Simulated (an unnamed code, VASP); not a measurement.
One calculation of Mg3SnN2, two programs

INCAR

```
SYSTEM = Mg3SnN2
PREC     = Accurate       ! precision mode
ENCUT    = 520            ! plane-wave cutoff, eV
EDIFF    = 1E-6           ! SCF threshold, eV
ISMEAR   = 0              ! smearing method
SIGMA    = 0.1            ! smearing width, eV
LREAL    = .False.        ! projectors in reciprocal space
LASPH    = .True.         ! aspherical terms in the spheres
NELM     = 80             ! most SCF steps
ALGO     = Normal         ! electronic algorithm
ISIF     = 2              ! what is computed and relaxed
LWAVE    = .False.        ! write WAVECAR
LCHARG   = .True.         ! write CHGCAR
GGA      = PE             ! functional
LELF     = .True.         ! ELF
LVHAR    = .True.       
NBANDS   = 24             ! bands
```

The input KPOINTS:

```
Automatic mesh
0
Gamma
  4 4 4
  0 0 0
```

The input POSCAR:

```
Mg3SnN2
1.0
   -2.7859453200      2.7859453200      3.4775487700
    2.7859453200     -2.7859453200      3.4775487700
    2.7859453200      2.7859453200     -3.4775487700
Mg Sn N
3 1 2
Direct
    0.5000000000      0.0000000000      0.5000000000
    0.0000000000      0.5000000000      0.5000000000
    0.5000000000      0.5000000000      0.0000000000
    0.0000000000      0.0000000000      0.0000000000
    0.7393380500      0.7393380500      0.0000000000
    0.2606619500      0.2606619500      0.0000000000
```

Input for the unnamed code:

```yaml
crystal:
  lattice:
    - [-2.78594532, 2.78594532, 3.47754877]
    - [2.78594532, -2.78594532, 3.47754877]
    - [2.78594532, 2.78594532, -3.47754877]
  atoms:
    - { symbol: Mg, position: [0.5, 0.0, 0.5] }
    - { symbol: Mg, position: [0.0, 0.5, 0.5] }
    - { symbol: Mg, position: [0.5, 0.5, 0.0] }
    - { symbol: Sn, position: [0.0, 0.0, 0.0] }
    - { symbol: "N", position: [0.73933805, 0.73933805, 0.0] }
    - { symbol: "N", position: [0.26066195, 0.26066195, 0.0] }
basis:
  ecutwfc: 420
kpoints:
  mp_grid: { grid: [4, 4, 4] }
hamiltonian:
  xc: pbe
scf:
  occupations: { method: gaussian, width: 0.1 }
  lower_state_search: "off"
output:
  forces: true
  stress: true
  eigenvalues: true
```

Alike in both runs: task single point; functional PBE; k mesh 4 × 4 × 4; occupations gaussian, width 0.1 eV; no spin polarisation.

```csv
,VASP,unnamed code
version,VASP 6.6.1,unnamed code
potentials or method,"VASP PAW PBE potentials, release 64 (Mg, Sn_d, N)","scalar-relativistic, plane waves, PAW"
plane-wave cutoff (eV),520,420
valence electrons in the cell,30,54
```

VASP gave:

```
gap on the k mesh at the Fermi level (eV)                     : none
pressure (GPa)                                                : 26.5
traceless stress, the component that is largest in VASP (GPa) : 31.90
rms of the force components (eV/Å)                            : 0.509
```

Question: Which values does the unnamed code return?

Answer: gap on the k mesh at the Fermi level (eV): none; pressure (GPa): 26.4; traceless stress, the component that is largest in VASP (GPa): 31.67; rms of the force components (eV/Å): 0.371.

Atom by atom the forces differ by 0.137 eV/Å (rms over components). A gap of «none» marks a metal or a gap that the smearing closes. VASP's potentials hold 30 valence electrons a cell and the unnamed code's 54, so a difference there can come from the potentials and not from the codes.

The k mesh is coarse, so the values compare programs but aren't converged.

How long it took:

|  | unnamed code | VASP |
| --- | --- | --- |
| wall time | 3.4 s | not given |
| run on | 1 thread | 1 core |
| processor | Intel Xeon Platinum 8259CL (Skylake/Cascade Lake) | Intel Xeon Platinum 8259CL (Skylake/Cascade Lake) |
| launch command | `dft run input.yaml --threads 1 --pin off --max-ram 2560MiB --backend cpu --events-out ev --progress --plain --runs-dir out` | `mpirun -np 1 vasp_std > vasp.out` |

Each time is that of a single run on a host shared with other jobs, which can slow it. A time includes anything else that the run computed. The unnamed code was a development build.
